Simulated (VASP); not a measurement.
Set up this calculation in VASP 6.6.1, as the native input.

| Quantity | Value |
| --- | --- |
| Task | single point |
| Functional | PBE |
| Potentials or basis | VASP PAW PBE potentials, release 64 (Al) |
| Cutoff | 520 eV |
| k mesh | 9 × 9 × 17 |
| Occupations | gaussian, width 0.1 eV |
| Spin | no spin polarisation |
| Dipole correction | no |
| Further INCAR settings | ALGO = Fast; EDIFF = 1e-06; NBANDS = 10; ISYM = 0 |

The structure of Al lies in POSCAR:

```
Al
1.0
    4.0626003656      0.0000000000      0.0000000000
    0.0000000000      4.0626003656      0.0000000000
   -2.0313001828      0.0000000000      2.0072026862
Al
2
Direct
    0.0000000000      0.0000000000      0.0000000000
    0.5000000000      0.5000000000      0.0000000000
```

These files were run (other wordings do the same):

INCAR

```
PREC = Accurate
ENCUT = 520
EDIFF = 1E-6
ISMEAR = 0
SIGMA = 0.1
LREAL = False
LASPH = True
NELM = 80
ALGO = Fast
ISIF = 2
LWAVE = False
LCHARG = True
GGA = PE
LELF = True
LVHAR = True
NBANDS = 10
ISYM = 0
```

KPOINTS

```
Automatic mesh
0
Gamma
  9 9 17
```

Potentials or basis: VASP PAW PBE potentials, release 64 (Al).

Run with:

```sh
$ cat potpaw_PBE.64/Al/POTCAR > POTCAR
$ mpirun -np 1 vasp_std > vasp.out
```

Results of the run:

The pressure is -0.3 GPa and the band gap on the k mesh is zero (bands 3 and 4 overlap by 10.61 eV).

It took 110 s on 1 thread of Intel(R) Xeon(R) Platinum 8488C (Sapphire Rapids), on a shared host, peak memory 0.29 GiB.
